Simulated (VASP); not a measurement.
Wanted: the native input for a VASP 6.6.1 run.

```
Task                   : single point
Functional             : LDA
Potentials or basis    : VASP PAW LDA potentials, release 64 (Si)
Cutoff                 : 520 eV
k mesh                 : 12 × 12 × 6
Occupations            : gaussian, width 0.01 eV
Spin                   : no spin polarisation
Dipole correction      : no
Further INCAR settings : ALGO = Normal; EDIFF = 1e-07; NBANDS = 16
```

The structure of Si lies in POSCAR:

```
Si
1.0
    3.6471859761      0.0000000000      0.0000000000
   -1.8235929880      3.1585557076      0.0000000000
    0.0000000000      0.0000000000      6.0552954470
Si
4
Direct
    0.3333333333      0.6666666667      0.0636829300
    0.6666666667      0.3333333333      0.5636829300
    0.3333333333      0.6666666667      0.4363170700
    0.6666666667      0.3333333333      0.9363170700
```

This isn't the form of Si at room conditions, which is diamond.

The input as run:

INCAR

```
PREC     = Accurate       # precision mode
ENCUT    = 520            # plane-wave cutoff, eV
EDIFF    = 1E-7           # SCF threshold, eV
ISMEAR   = 0              # smearing method
SIGMA    = 0.01           # smearing width, eV
LREAL    = F              # projectors in reciprocal space
LASPH    = T              # aspherical terms in the spheres
NELM     = 60             # most SCF steps
ALGO     = Normal         # electronic algorithm
ISIF     = 2              # what is computed and relaxed
LWAVE    = F              # write WAVECAR
LCHARG   = F              # write CHGCAR
NBANDS   = 16             # bands
```

KPOINTS

```
Automatic mesh
0
Gamma
  12 12 6
```

Potentials or basis: VASP PAW LDA potentials, release 64 (Si).

Launch:

```bash
$ cat potpaw_LDA.64/Si/POTCAR > POTCAR
$ mpirun -np 1 vasp_std > vasp.out
```

It gave:

```yaml
Pressure: 15.1 GPa
Band_gap_on_the_k_mesh: zero (bands 8 and 9 overlap by 0.02 eV)
```

Caveat: the cell stands under pressure; semilocal functionals underestimate gaps, and a narrow one can read as zero.

Run time: 26 s on 1 thread of Intel(R) Xeon(R) 6975P-C (Granite Rapids) (shared host), peak memory 0.18 GiB.
